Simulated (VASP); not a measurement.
Input of a VASP 6.6.1 run:

The input INCAR:

```
SYSTEM = B17HN18
PREC     = Accurate       ! precision mode
ENCUT    = 520            ! plane-wave cutoff, eV
EDIFF    = 1E-8           ! SCF threshold, eV
ISMEAR   = -1             ! smearing method
SIGMA    = 0.01           ! smearing width, eV
LREAL    = Auto         
LASPH    = .True.         ! aspherical terms in the spheres
NELM     = 150            ! most SCF steps
ALGO     = Normal         ! electronic algorithm
ISIF     = 2              ! what is computed and relaxed
LWAVE    = .False.        ! write WAVECAR
LCHARG   = .False.        ! write CHGCAR
ISPIN    = 2              ! spin polarisation
MAGMOM   = 0.02 0.02 0.02 0.01 0.02 0.01 0.02 0.01 0.02 0.02 0.01 0.02 0.01 0.02 0.01 0.02 0.01 0.04 0.01 0.09 0.01 0.02 0.01 0.02 0.01 0.35 0.02 0.05 0 0.04 0.01 0.34 0 0.08 0.01 0 ! initial moments
LORBIT   = 11             ! projections on sites
NUPDOWN  = 3.0            ! fixed moment
GGA      = PE             ! functional
LEFG     = .True.       
NELECT   = 143.0        
NBANDS   = 99             ! bands
```

Contents of KPOINTS:

```
Automatic mesh
0
Gamma
  1 1 1
  0.25 0.25 0.25
```

POSCAR

```
B17HN18
1.0
    7.4650312844      0.0000000000      0.0000000000
   -3.7325156422      6.4649067324      0.0000000000
    0.0000000000      0.0000000000      6.4954828762
B N H
17 18 1
Direct
    0.1419108429      0.1915365233      0.2514512332
    0.1907518874      0.1397756393      0.7486468815
    0.1417510746      0.5246554526      0.2492183012
    0.1946697806      0.4744127277      0.7500605741
    0.1418788028      0.8582936237      0.2500447640
    0.1915880271      0.8080545707      0.7495837119
    0.4749721049      0.1918722961      0.2512627766
    0.5233166569      0.1399246936      0.7504402928
    0.4751898327      0.5252813019      0.2496598697
    0.4754434859      0.8583836830      0.2507762325
    0.5271931284      0.8088098167      0.7499915575
    0.8086014859      0.1917421056      0.2501163298
    0.8592717153      0.1450283717      0.7488006668
    0.8084200640      0.5250022214      0.2487346446
    0.8558801767      0.4762963253      0.7503230995
    0.8085101656      0.8582171517      0.2483110571
    0.8589420818      0.8098074033      0.7502023838
    0.0812619067      0.2516729129      0.7480867221
    0.2517526090      0.0813003961      0.2524024410
    0.0810368328      0.5842226415      0.7501082670
    0.2518285244      0.4147123320      0.2502365664
    0.0812849851      0.9178551824      0.7487723780
    0.2520899517      0.7480821001      0.2499954883
    0.4078352490      0.2401274153      0.7523318771
    0.5850540913      0.0817791564      0.2511181229
    0.4118759155      0.5940831516      0.7526489686
    0.5850123469      0.4151851081      0.2501645385
    0.4149019512      0.9178238577      0.7493373490
    0.5855144429      0.7485508968      0.2493744039
    0.7472809791      0.2533695936      0.7500309790
    0.9184798674      0.0815624772      0.2497283543
    0.7536009783      0.5922216133      0.7496958617
    0.9185557053      0.4150196286      0.2490491210
    0.7505144398      0.9224348382      0.7494710692
    0.9188185426      0.7483250476      0.2474517325
    0.4927956477      0.4001503030      0.7523713828
```

Potentials or basis: VASP PAW PBE potentials, release 64 (B, N, H).

Command:

```sh
$ cat potpaw_PBE.64/B/POTCAR potpaw_PBE.64/N/POTCAR potpaw_PBE.64/H/POTCAR > POTCAR
$ mpirun -np 1 vasp_std > vasp.out
```

Question: Predict the largest force.

Answer: 0.295 eV/Å.

Electric field gradients, principal values (V/Å²):
```
atom    least   middle  greatest (by size)
 1 B  -13.970  -16.811              30.781
 2 B  -13.183  -16.954              30.137
 3 B  -14.284  -17.139              31.423
 4 B  -13.226  -17.976              31.201
 5 B  -14.343  -16.460              30.803
 6 B  -13.932  -16.911              30.843
 7 B  -14.710  -16.885              31.595
 8 B  -12.485  -19.516              32.001
 9 B  -14.825  -17.427              32.252
10 B  -14.202  -17.176              31.378
11 B  -13.537  -18.826              32.363
12 B  -13.903  -16.654              30.557
13 B  -13.861  -15.918              29.779
14 B  -14.427  -16.927              31.354
15 B  -12.233  -18.009              30.242
16 B  -13.973  -16.601              30.574
17 B  -12.894  -17.140              30.033
18 N   -4.047   -4.465               8.512
19 N   -1.162   -1.870               3.032
20 N    2.172    3.529              -5.702
21 N   -1.057   -1.852               2.908
22 N   -0.923   -3.848               4.771
23 N   -1.651   -2.610               4.260
24 N   -0.969   -3.616               4.584
25 N   -1.780   -2.502               4.282
26 N  -12.584  -24.866              37.450
27 N   -1.533   -2.698               4.230
28 N    0.714    2.498              -3.212
29 N   -1.252   -1.807               3.059
30 N   -7.258   -8.397              15.656
31 N   -2.558   -2.850               5.408
32 N  -10.226  -29.103              39.329
33 N   -1.227   -1.799               3.026
34 N   -6.379  -11.351              17.730
35 N   -1.778   -2.417               4.195
36 H  -11.702  -14.893              26.595
```

Caveat: the k points lie up to 0.49 Å⁻¹ apart; the cell carries a net charge on a neutralising background, which shifts energy and pressure; the moment is held away from its start; without QUAD_EFG the Cq values of the log hold for a quadrupole moment of 1 mb, not for the nuclei; the total moment is fixed, so each spin has its own Fermi level and the state may be an excited one.

Timing: the VASP run behind this (36 atoms in its input) took 39 min of wall time on one MPI rank of Intel Xeon Platinum 8488C (Sapphire Rapids). The host was shared, so the time is rough.
